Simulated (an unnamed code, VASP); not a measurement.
## Two plane-wave programs on MoH3

```
CELL_PARAMETERS angstrom
3.66859 0.00000 0.00000
0.00000 3.66859 0.00000
0.00000 0.00000 3.66859
ATOMIC_POSITIONS crystal
H 0.50000 0.00000 0.00000
H 0.00000 0.50000 0.00000
H 0.00000 0.00000 0.50000
Mo 0.00000 0.00000 0.00000
```

Change from the starting cell: species swapped into the TaF3 type (Pm-3m, No. 221).

Alike in both runs: functional PBE; k mesh 14 × 14 × 14; occupations gaussian, width 0.1 eV; collinear spin.

The unnamed code relaxed the structure, and its values are those at the end. VASP's run is a single point on that final structure, the one shown.

```csv
,VASP,unnamed code
version,VASP 6.6.1,unnamed code
potentials or method,"VASP PAW PBE potentials, release 64 (H, Mo_sv)","scalar-relativistic, plane waves, PAW"
plane-wave cutoff (eV),520,420
valence electrons in the cell,17,17
```

The unnamed code gave:

| Property | Result |
| --- | --- |
| gap on the k mesh at the Fermi level (eV) | 0.13 |
| least direct gap on the mesh (eV) | 0.74 |
| pressure (GPa) | 0.0 |
| net moment per atom (μB) | 0.75 |
| size of the moment on the site where the two differ most (μB) | 1.28 |

What did VASP give for the same quantities?

gap on the k mesh at the Fermi level (eV): 0.13; least direct gap on the mesh (eV): 0.73; pressure (GPa): 0.0; net moment per atom (μB): 0.75; size of the moment on the site where the two differ most (μB): 2.55.

Site moments also hang on the region over which each program counts them.

Time and hardware:

- unnamed code: 76 s of wall time on 1 thread of an Intel Xeon at 2.7 GHz, started by `dft run input.yaml --threads 1 --pin off --max-ram 2560MiB --backend cpu --events-out ev --progress --plain --runs-dir out`.

Each time is that of a single run on a shared host, so it is rough. The unnamed code's time covers its whole relaxation, of 6 steps. The unnamed code was a development build. These times show the scale of the cost.
